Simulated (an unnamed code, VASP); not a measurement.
# HfO2 in VASP and in the unnamed code

POSCAR

```
HfO2
1.0
    3.0959384661      0.0000000000      0.0000000000
   -1.5479692331      2.6811613602      0.0000000000
    0.0000000000      0.0000000000     29.6840926408
Hf O
1 2
Direct
    0.3333333333      0.6666666667      0.3031926934
    0.6666666667      0.3333333333      0.3420374680
    0.6666666667      0.3333333333      0.2643479189
```

The input INCAR.step1:

```
ALGO = Normal
DIPOL = 0.5 0.5 0.303
EDIFF = 1E-4
ENCUT = 520
GGA = PE
IDIPOL = 3
ISMEAR = 0
LASPH = T
LCHARG = F
LDIPOL = T
LREAL = F
LWAVE = T
NBANDS = 18
NELM = 60
PREC = Accurate
SIGMA = 0.01
```

INCAR.step2

```
ALGO = Normal
DIPOL = 0.5 0.5 0.303
EDIFF = 1E-6
ENCUT = 520
IDIPOL = 3
ISIF = 2
ISMEAR = 0
ISTART = 1
LASPH = T
LCHARG = F
LDIPOL = T
LMIXTAU = T
LREAL = F
LWAVE = F
METAGGA = R2SCAN
NBANDS = 18
NELM = 60
PREC = Accurate
SIGMA = 0.01
```

The input KPOINTS:

```
k-points
0
Gamma
  12 12 1
```

Input for the unnamed code:

```yaml
crystal:
  lattice:
    - [3.0959384661, 0.0, 0.0]
    - [-1.5479692331, 2.6811613602, 0.0]
    - [0.0, 0.0, 29.6840926408]
  atoms:
    - { symbol: Hf, position: [0.3333333333, 0.6666666667, 0.3031926934] }
    - { symbol: O, position: [0.6666666667, 0.3333333333, 0.342037468] }
    - { symbol: O, position: [0.6666666667, 0.3333333333, 0.2643479189] }
  periodic: [true, true, false]
kpoints:
  mp_grid: { grid: [12, 12, 1] }
  band_path:
    path:
      - [0.0, 0.0, 0.0]
      - [0.5, 0.0, 0.0]
      - [0.3333333333, 0.3333333333, 0.0]
      - [0.2333333333, 0.2333333333, 0.0]
      - [0.15625, 0.15625, 0.0]
      - [0.255208, 0.255208, 0.0]
    npoints: 1
hamiltonian:
  xc: r2scan
scf:
  occupations: { method: fixed }
  n_extra_bands: 4
output:
  forces: true
  stress: true
  eigenvalues: true
```

Alike in both runs: task single point; functional r2SCAN; k mesh 12 × 12 × 1; no spin polarisation.

|  | VASP | unnamed code |
| --- | --- | --- |
| version | VASP 6.6.1 | unnamed code |
| potentials or method | VASP PAW PBE potentials, release 64 (Hf_pv, O) | plane waves, PAW |
| plane-wave cutoff (eV) | 520 | 500 |
| occupations | gaussian, width 0.01 eV | fixed |
| valence electrons in the cell | 22 | 38 |

```csv
,VASP,unnamed code,unnamed code less VASP
gap on the k mesh at the Fermi level (eV),2.46,2.50,+0.035
rms of the force components (eV/Å),0.082,0.002,-0.0804
```

VASP's potentials were made for PBE, not for r2SCAN. Atom by atom the forces differ by 0.080 eV/Å (rms over components). VASP's potentials hold 22 valence electrons a cell and the unnamed code's 38, so a difference there can come from the potentials and not from the codes.

Neither program's run includes spin-orbit coupling.

How long it took:

|  | VASP | unnamed code |
| --- | --- | --- |
| wall time | not given | 12 s |
| run on | 1 core | 2 threads |
| processor | Intel Xeon Platinum 8488C (Sapphire Rapids) | AMD EPYC 7R13 (Zen 3) |
| launch command | `mpirun -np 1 vasp_std > vasp.out` | `dft run input.yaml --threads 2 --pin off --max-ram 20275MiB --backend cpu --events-out ev --progress --plain --runs-dir out` |

Each time is that of a single run on a shared host, so it is rough. A time includes anything else that the run computed. The unnamed code was a development build.
